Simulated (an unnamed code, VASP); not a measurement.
# One calculation of InSb, two programs

```
CELL_PARAMETERS angstrom
0.00000 3.23910 3.17432
3.23910 0.00000 3.17432
3.23910 3.23910 0.00000
ATOMIC_POSITIONS crystal
In 0.00000 0.00000 0.00000
Sb 0.75000 0.75000 0.75000
```

Change from the starting cell: zz strain of -2 %, crystal datasets.

Alike in both runs: task electric field gradients; functional LDA; k mesh 10 × 10 × 10; occupations fermi-dirac, width 0.03 eV; no spin polarisation.

|  | VASP | unnamed code |
| --- | --- | --- |
| version | VASP 6.6.1 | unnamed code |
| potentials or method | VASP PAW LDA potentials, release 64 (In_d, Sb), cutoff 400 eV | all-electron PAW with datasets made for the crystal, scalar-relativistic |

VASP gave:

* pressure (GPa): 0.4
* traceless stress, the component that is largest in VASP (GPa): 0.37
* size of Vzz on the site where it differs most (V/Å²): 4.2

Problem. Estimate the unnamed code's values.

Solution. Pressure (GPa): 0.3; traceless stress, the component that is largest in VASP (GPa): 0.37; size of Vzz on the site where it differs most (V/Å²): 4.6.

LDA's correlation is that of Perdew and Zunger in VASP and of Perdew and Wang (1992) in the unnamed code. The unnamed code ran all-electron here, and VASP with PAW potentials.

Neither program's run includes spin-orbit coupling.

Run times:

- unnamed code: 22 s of wall time on 1 thread of an Arm Neoverse V1, started by `dft run input.yaml --threads 1 --pin off --max-ram 3072MiB --backend cpu --events-out ev --progress --plain --runs-dir out`.

Each run was timed once on a host shared with other jobs, which can slow it. A time includes anything else that the run computed. The unnamed code was a development build. These times show the scale of the cost.
